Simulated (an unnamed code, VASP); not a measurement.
## Two plane-wave programs on NaCl

```
CELL_PARAMETERS angstrom
0.00000 2.80090 2.80090
2.80090 0.00000 2.80090
2.80090 2.80090 0.00000
ATOMIC_POSITIONS crystal
Na 0.00000 0.00000 0.00000
Cl 0.50000 0.50000 0.50000
```

Alike in both runs: task single point; functional PBEsol; k mesh 6 × 6 × 6; occupations gaussian, width 0.02 eV; no spin polarisation.

```csv
,VASP,unnamed code
version,VASP 6.6.1,unnamed code
potentials or method,"VASP PAW PBE potentials, release 64 (Na_pv, Cl)","scalar-relativistic, plane waves, PAW"
plane-wave cutoff (eV),500,420
valence electrons in the cell,14,16
```

|  | VASP | unnamed code | unnamed code less VASP |
| --- | --- | --- | --- |
| gap on the k mesh at the Fermi level (eV) | 5.01 | 5.01 | +0.006 |
| least direct gap on the mesh (eV) | 5.01 | 5.01 | +0.006 |
| pressure (GPa) | 0.0 | 0.0 | 0.00 |

VASP's potentials were made for PBE, not for PBEsol, and the unnamed code warns of the same on its side. VASP's potentials hold 14 valence electrons a cell and the unnamed code's 16, so a difference there can come from the potentials and not from the codes.

Cost of the runs:

- unnamed code: 0.88 s of wall time on 3 threads of an Intel Xeon at 2.3 GHz, started by `dft run input.yaml --threads 3 --pin off --max-ram 6144MiB --backend cpu --events-out ev --progress --plain --runs-dir out`.

Each run was timed once on a host shared with other jobs, which can slow it. A time includes anything else that the run computed. The unnamed code was a development build.
